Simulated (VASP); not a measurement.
# Mn2Sn (F-43m) in VASP: relaxation of cell and atoms with PBE

Aim: the relaxation of cell and atoms of Mn2Sn with PBE.

Program: VASP 6.6.1. These are calculated values, not measurements. Logs are shortened: lines on timing, memory, paths and dates and some standing lists are left out, and cuts for length are marked.

**1. The cell of the first run**

It takes space group F-43m (No. 216, cubic). The conventional cell has a = 6.041 Å, b = 6.041 Å, c = 6.041 Å, α = 90.00°, β = 90.00°, γ = 90.00°. Within 3.5 Å of Mn (site symmetry -43m) lie 4 Mn at 2.62 Å and 6 Sn at 3.02 Å. Mn (site symmetry -43m) has 4 Mn at 2.62 Å and 4 Sn at 2.62 Å within 3.5 Å. Sn (site symmetry -43m) has 10 Mn at 2.62 to 3.02 Å within 3.5 Å.

The cell was generated, and may not be a known phase.

**2. Relaxation of cell and atoms, PBE, collinear spin, ferrimagnetic start**

INCAR reads:

```
SYSTEM = Mn2Sn
ALGO = Normal
EDIFF = 1E-7
EDIFFG = -0.01
ENCUT = 600
GGA = PE
IBRION = 2
ISIF = 3
ISMEAR = 0
ISPIN = 2
KPAR = 4
LASPH = .TRUE.
LCHARG = .FALSE.
LMAXMIX = 4
LORBIT = 11
LREAL = .FALSE.
LWAVE = .FALSE.
MAGMOM = 3.52 -3.24 0
NELM = 150
NSW = 100
PREC = Accurate
SIGMA = 0.1
```

KPOINTS reads:

```
k-points
0
G
  14 14 14
  0 0 0
```

POSCAR reads:

```
Mn2Sn
1.0
    0.0000000000      3.0207235738      3.0207235738
    3.0207235738      0.0000000000      3.0207235738
    3.0207235738      3.0207235738      0.0000000000
Mn Sn
2 1
Direct
    0.5000000000      0.5000000000      0.5000000000
    0.2500000000      0.2500000000      0.2500000000
    0.0000000000      0.0000000000      0.0000000000
```

Potentials or basis: VASP PAW PBE potentials, release 64 (Mn_pv, Sn_d).

Launch:

```
$ cat potpaw_PBE.64/Mn_pv/POTCAR potpaw_PBE.64/Sn_d/POTCAR > POTCAR
$ mpirun -np 4 vasp_std > vasp.out
```

OUTCAR:

```text
SYSTEM = Mn2Sn
   EDIFF = 1E-7
   EDIFFG = -0.01
   ENCUT = 600
   GGA = PE
   IBRION = 2
   ISIF = 3
   ISMEAR = 0
   ISPIN = 2
   LASPH = .TRUE.
   LORBIT = 11
   LREAL = .FALSE.
   NELM = 150
   NSW = 100
   PREC = Accurate

 ion  position               nearest neighbor table
   1  0.500  0.500  0.500-   2 2.62   2 2.62   2 2.62   2 2.62   3 3.02   3 3.02   3 3.02   3 3.02
                             3 3.02   3 3.02
   2  0.250  0.250  0.250-   3 2.62   3 2.62   3 2.62   1 2.62   3 2.62   1 2.62   1 2.62   1 2.62

   3  0.000  0.000  0.000-   2 2.62   2 2.62   2 2.62   2 2.62   1 3.02   1 3.02   1 3.02   1 3.02
                             1 3.02   1 3.02

  LATTYP: Found a face centered cubic cell.
 ALAT       =     6.0414471476

  Lattice vectors:

 A1 = (   0.0000000000,   3.0207235738,   3.0207235738)
 A2 = (   3.0207235738,   0.0000000000,   3.0207235738)
 A3 = (   3.0207235738,   3.0207235738,   0.0000000000)

Analysis of symmetry for initial positions (statically):
=====================================================================
 Subroutine PRICEL returns:
 Original cell was already a primitive cell.

 Routine SETGRP: Setting up the symmetry group for a
 face centered cubic supercell.

 Subroutine GETGRP returns: Found 24 space group operations
 (whereof 24 operations were pure point group operations)
 out of a pool of 48 trial point group operations.

The static configuration has the point symmetry T_d .

Analysis of symmetry for dynamics (positions and initial velocities):
=====================================================================
 Subroutine PRICEL returns:
 Original cell was already a primitive cell.

 Routine SETGRP: Setting up the symmetry group for a
 face centered cubic supercell.

 Subroutine GETGRP returns: Found 24 space group operations
 (whereof 24 operations were pure point group operations)
 out of a pool of 48 trial point group operations.

The dynamic configuration has the point symmetry T_d .

Analysis of structural, dynamic, and magnetic symmetry:
=====================================================================
 Subroutine PRICEL returns:
 Original cell was already a primitive cell.

 Routine SETGRP: Setting up the symmetry group for a
 face centered cubic supercell.

 Subroutine GETGRP returns: Found 24 space group operations
 (whereof 24 operations were pure point group operations)
 out of a pool of 48 trial point group operations.

The overall configuration has the point symmetry T_d .

 Subroutine INISYM returns: Found 24 space group operations
 (whereof 24 operations are pure point group operations),
 and found     1 'primitive' translations

----------------------------------------------------------------------------------------

                                     Primitive cell

  volume of cell :      55.1268

  direct lattice vectors                    reciprocal lattice vectors
     0.000000000  3.020723574  3.020723574    -0.165523256  0.165523256  0.165523256
     3.020723574  0.000000000  3.020723574     0.165523256 -0.165523256  0.165523256
     3.020723574  3.020723574  0.000000000     0.165523256  0.165523256 -0.165523256

  length of vectors
     4.271948246  4.271948246  4.271948246     0.286694688  0.286694688  0.286694688

  position of ions in fractional coordinates (direct lattice)
     0.500000000  0.500000000  0.500000000
     0.250000000  0.250000000  0.250000000
     0.000000000  0.000000000  0.000000000

  ion indices of the primitive-cell ions
   primitive index   ion index
                 1           1
                 2           2
                 3           3

----------------------------------------------------------------------------------------

 KPOINTS: k-points

Automatic generation of k-mesh.
 Grid dimensions read from file:
 generate k-points for:   14   14   14

 Generating k-lattice:

  Cartesian coordinates                     Fractional coordinates (reciprocal lattice)
    -0.011823090  0.011823090  0.011823090     0.071428571  0.000000000  0.000000000
     0.011823090 -0.011823090  0.011823090     0.000000000  0.071428571  0.000000000
     0.011823090  0.011823090 -0.011823090     0.000000000  0.000000000  0.071428571

  Length of vectors
     0.020478192  0.020478192  0.020478192
[... 50 lines left out ...]
   LSORBIT =      F    spin-orbit coupling
   LASPH  =      T    aspherical Exc in radial PAW
   ENCUT  =  600.0 eV  44.10 Ry    6.64 a.u.   8.53  8.53  8.53*2*pi/ulx,y,z
   NELM   =    150;   NELMIN=  2; NELMDL= -5     # of ELM steps
   EDIFF  = 0.1E-06   stopping-criterion for ELM
   LREAL  =      F    real-space projection
   EDIFFG = -.1E-01   stopping-criterion for IOM
   NSW    =    100    number of steps for IOM
   IBRION =      2    ionic relax: 0-MD 1-quasi-New 2-CG
   NFREE  =      1    steps in history (QN), initial steepest desc. (CG)
   ISIF   =      3    stress and relaxation
   ISYM   =      2    0-nonsym 1-usesym 2-fastsym
   POTIM  = 0.5000    time-step for ionic-motion
   TEBEG  =    0.0;   TEEND  =   0.0 temperature during run
   PSTRESS=    0.0 pullay stress
   NELECT =      40.0000    total number of electrons
   NUPDOWN=      -1.0000    fix difference up-down
   EMIN   =  10.00;   EMAX   =-10.00  energy-range for DOS
   EFERMI =   0.00;   METHOD = LEGACY
   ISMEAR =     0;   SIGMA  =   0.10  broadening in eV -4-tet -1-fermi 0-gaus
   EFERMI_NEDOS =   21; number of points for ismear=-14 and -15
   IALGO  =     38    algorithm
   IMIX   =      4    mixing-type and parameters
     AMIX     =   0.40;   BMIX     =  1.00
     AMIX_MAG =   1.60;   BMIX_MAG =  1.00
  volume/ion in A,a.u.               =      18.38       124.00
  Fermi-wavevector in a.u.,A,eV,Ry     =   1.471094  2.779965 29.444619  2.164118
  Thomas-Fermi vector in A             =   2.586272
   LORBIT       =     11    0 simple, 1 ext, 2 COOP (PROOUT), +10 PAW based schemes
   GGA     = PE    functional components
   LHFCALC =     F    Hartree Fock is set to
   AEXX    =    0.0000 exact exchange contribution
   IVDW    =     0    specifies the selected vdW correction
   LEPSILON=     F    determine dielectric tensor
   LRPA    =     F    only Hartree local field effects (RPA)
 conjugate gradient relaxation of ions
 spin polarized calculation
 Gauss-broadening in eV      SIGMA  =   0.10
  energy-cutoff  :      600.00
  volume of cell :       55.13
 maximum number of plane-waves:      1865
 NGX is ok and might be reduce to    36

--------------------------------------- Ionic step        1  -------------------------------------------

 number of electron      39.9999980 magnetization      -0.0603996

 number of electron      39.9999980 magnetization       0.1745011

 Free energy of the ion-electron system (eV)
  ---------------------------------------------------
  ext. energy  EPLUGINS =         0.00000000
  ---------------------------------------------------
  free energy    TOTEN  =       -21.16859556 eV

  energy without entropy =      -21.15774626  energy(sigma->0) =      -21.16317091

------------------------ aborting loop because EDIFF is reached ----------------------------------------

  FORCE on cell =-STRESS in cart. coord.  units (eV):
  Direction    XX          YY          ZZ          XY          YZ          ZX
  --------------------------------------------------------------------------------------
  -------------------------------------------------------------------------------------
  Total        0.0885144      0.0885144      0.0885144     -0.0000000     -0.0000000     -0.0000000
  in kB        2.5725364      2.5725364      2.5725364     -0.0000000     -0.0000000     -0.0000000
  external PRESSURE =       2.5725364 kB  Pullay stress =       0.0000000 kB

 VOLUME and BASIS-vectors are now :
 -----------------------------------------------------------------------------
  energy-cutoff  :      600.00
  volume of cell :       55.13
      direct lattice vectors                 reciprocal lattice vectors
     0.000000000  3.020723574  3.020723574    -0.165523256  0.165523256  0.165523256
     3.020723574  0.000000000  3.020723574     0.165523256 -0.165523256  0.165523256
     3.020723574  3.020723574  0.000000000     0.165523256  0.165523256 -0.165523256

 POSITION                                       TOTAL-FORCE (eV/Angst)
 -----------------------------------------------------------------------------------
      3.02072      3.02072      3.02072         0.000000      0.000000      0.000000
      1.51036      1.51036      1.51036        -0.000000     -0.000000     -0.000000
      0.00000      0.00000      0.00000         0.000000     -0.000000      0.000000
 -----------------------------------------------------------------------------------
    total drift:                                0.000000      0.000000      0.000000

  FREE ENERGIE OF THE ION-ELECTRON SYSTEM (eV)
  ---------------------------------------------------
  free  energy   TOTEN  =       -21.1685955634 eV

  energy  without entropy=      -21.1577462571  energy(sigma->0) =      -21.16317091

--------------------------------------- Ionic step        2  -------------------------------------------

 number of electron      39.9999980 magnetization       0.1814589

 Free energy of the ion-electron system (eV)
  ---------------------------------------------------
  ext. energy  EPLUGINS =         0.00000000
  ---------------------------------------------------
  free energy    TOTEN  =       -21.16876614 eV

  energy without entropy =      -21.15796355  energy(sigma->0) =      -21.16336485

 E-fermi :   7.5125     XC(G=0): -11.2605

 val. band max:        7.5079568683   @ k =  -0.3571   0.4286   0.0714
 cond. band min:       7.5145405164   @ k =  -0.4286   0.1429   0.0000
 fundamental gap:      0.0065836481
 Fermi energy:         7.5125482467

 spin component 1

 k-point     1 :       0.0000    0.0000    0.0000
  band No.  band energies     occupation
      1     -42.1119      1.00000
      2     -42.1119      1.00000
      3     -42.1119      1.00000
      4     -38.8322      1.00000
      5     -38.8322      1.00000
      6     -38.8322      1.00000
[... 637 lines left out ...]
     23       9.5478      0.00000
     24      10.3956      0.00000

 [... further k-points ...]

 spin component 2

 k-point     1 :       0.0000    0.0000    0.0000
  band No.  band energies     occupation
      1     -41.8932      1.00000
      2     -41.8932      1.00000
      3     -41.8932      1.00000
      4     -38.6681      1.00000
      5     -38.6681      1.00000
      6     -38.6681      1.00000
[... 637 lines left out ...]
     23       9.5122      0.00000
     24      10.3565      0.00000

 [... further k-points ...]

------------------------ aborting loop because EDIFF is reached ----------------------------------------

  FORCE on cell =-STRESS in cart. coord.  units (eV):
  Direction    XX          YY          ZZ          XY          YZ          ZX
  --------------------------------------------------------------------------------------
  -------------------------------------------------------------------------------------
  Total       -0.0055226     -0.0055226     -0.0055226     -0.0000000      0.0000000      0.0000000
  in kB       -0.1598230     -0.1598230     -0.1598230     -0.0000000      0.0000000      0.0000000
  external PRESSURE =      -0.1598230 kB  Pullay stress =       0.0000000 kB

 VOLUME and BASIS-vectors are now :
 -----------------------------------------------------------------------------
  energy-cutoff  :      600.00
  volume of cell :       55.36
      direct lattice vectors                 reciprocal lattice vectors
     0.000000000  3.025023241  3.025023241    -0.165287986  0.165287986  0.165287986
     3.025023241 -0.000000000  3.025023241     0.165287986 -0.165287986  0.165287986
     3.025023241  3.025023241  0.000000000     0.165287986  0.165287986 -0.165287986

 POSITION                                       TOTAL-FORCE (eV/Angst)
 -----------------------------------------------------------------------------------
      3.02502      3.02502      3.02502         0.000000      0.000000      0.000000
      1.51251      1.51251      1.51251        -0.000000     -0.000000     -0.000000
      0.00000      3.02502      3.02502        -0.000000     -0.000000     -0.000000
 -----------------------------------------------------------------------------------
    total drift:                                0.000000      0.000000      0.000000

  FREE ENERGIE OF THE ION-ELECTRON SYSTEM (eV)
  ---------------------------------------------------
  free  energy   TOTEN  =       -21.1687661371 eV

  energy  without entropy=      -21.1579635543  energy(sigma->0) =      -21.16336485

 reached required accuracy - stopping structural energy minimisation

 total charge

# of ion       s       p       d       tot
------------------------------------------
    1        0.319   6.201   4.976  11.496
    2        0.348   6.310   5.056  11.714
    3        1.132   1.319  10.014  12.465
--------------------------------------------------
tot          1.799  13.830  20.045  35.675

 magnetization (x)

# of ion       s       p       d       tot
------------------------------------------
    1        0.059   0.022   3.199   3.281
    2       -0.058  -0.085  -2.860  -3.002
    3        0.023  -0.046  -0.014  -0.037
--------------------------------------------------
tot          0.025  -0.109   0.325   0.242
```

Run time: 7.2 min. Hardware: 4 MPI ranks of Oxide Virtual Turin-like, shared host; peak memory 0.41 GiB.

Results:

| Item | Value |
| --- | --- |
| Free energy | -21.1688 eV |
| Relaxed volume | 18.45 Å³/atom |
| Relaxed cell | a = 4.278 Å, b = 4.278 Å, c = 4.278 Å, α = 60.00°, β = 60.00°, γ = 60.00° |
| Space group after relaxing (to 0.1 Å) | F-43m (No. 216) |
| Energy gained by relaxing | 0.1 meV/atom |
| Ionic steps | 2 |
| Pressure after relaxing | 0.0 GPa |
| Net moment | 0.18 μB per cell |
| Site moments | Mn +3.28, -3.00; Sn -0.04 μB |
| Valence electrons inside the program's atomic spheres | Mn 11.50, 11.71; Sn 12.46 |

Step by step:
```
step  energy change (eV)  largest force (eV/Å)  pressure (GPa)  volume (Å³)
   1              0.0000                0.0000            0.26        55.13
   2             -0.0002                0.0000           -0.02        55.36
```

Final structure:
```xyz
3
Lattice="0.0000 3.0250 3.0250 3.0250 0.0000 3.0250 3.0250 3.0250 0.0000" Properties=species:S:1:pos:R:3 pbc="T T T"
Mn    3.0250    3.0250    3.0250
Mn    1.5125    1.5125    1.5125
Sn    0.0000    3.0250    3.0250
```

Caveat: spin-orbit coupling is left out, which moves the levels of the heavy elements.
